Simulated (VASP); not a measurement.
Set up this calculation in VASP 6.6.1, as the native input.

- Task: single point
- Functional: PBE
- Potentials or basis: VASP PAW PBE potentials, release 64 (Bi_d, Os)
- Cutoff: 600 eV
- k mesh: 4 × 4 × 4
- Occupations: gaussian, width 0.1 eV
- Spin: no spin polarisation
- Dipole correction: no
- Further INCAR settings: ALGO = Normal; EDIFF = 1e-06; NBANDS = 40

The structure of BiOs2 lies in POSCAR:

```
BiOs2
1.0
    4.1131702760      0.0000000000      0.0000000000
    0.0000000000      4.1131702760      0.0000000000
    0.0000000000      0.0000000000      6.2758818014
Bi Os
2 4
Direct
    0.0000000000      0.5000000000      0.7000000000
    0.5000000000      0.0000000000      0.3000000000
    0.0000000000      0.0000000000      0.0000000000
    0.5000000000      0.5000000000      0.0000000000
    0.0000000000      0.5000000000      0.2700000000
    0.5000000000      0.0000000000      0.7300000000
```

One way to write it, as run:

INCAR

```
ALGO = Normal
EDIFF = 1E-6
ENCUT = 600
GGA = PE
GGA_COMPAT = False
ISIF = 2
ISMEAR = 0
LASPH = True
LCHARG = True
LELF = True
LREAL = False
LVHAR = True
LWAVE = False
NBANDS = 40
NELM = 120
PREC = Accurate
SIGMA = 0.1
```

KPOINTS

```
k-points
0
Gamma
  4 4 4
```

Potentials or basis: VASP PAW PBE potentials, release 64 (Bi_d, Os).

Run with:

```sh
$ cat potpaw_PBE.64/Bi_d/POTCAR potpaw_PBE.64/Os/POTCAR > POTCAR
$ mpirun -np 1 vasp_std > vasp.out
```

It gave:

The pressure is 16.8 GPa and the largest force is 1.991 eV/Å. The band gap on the k mesh is zero (bands 31 and 32 overlap by 0.85 eV).

Caveat: the k points lie up to 0.38 Å⁻¹ apart, too coarse for converged energies and pressures of a metal; spin-orbit coupling is left out, which moves the levels of the heavy elements; forces of over 1 eV/Å act on the atoms, so gaps and moduli don't describe the material at rest.

It took 94 s on 1 thread of Intel Xeon 8481C, with other jobs on the host, peak memory 0.29 GiB.
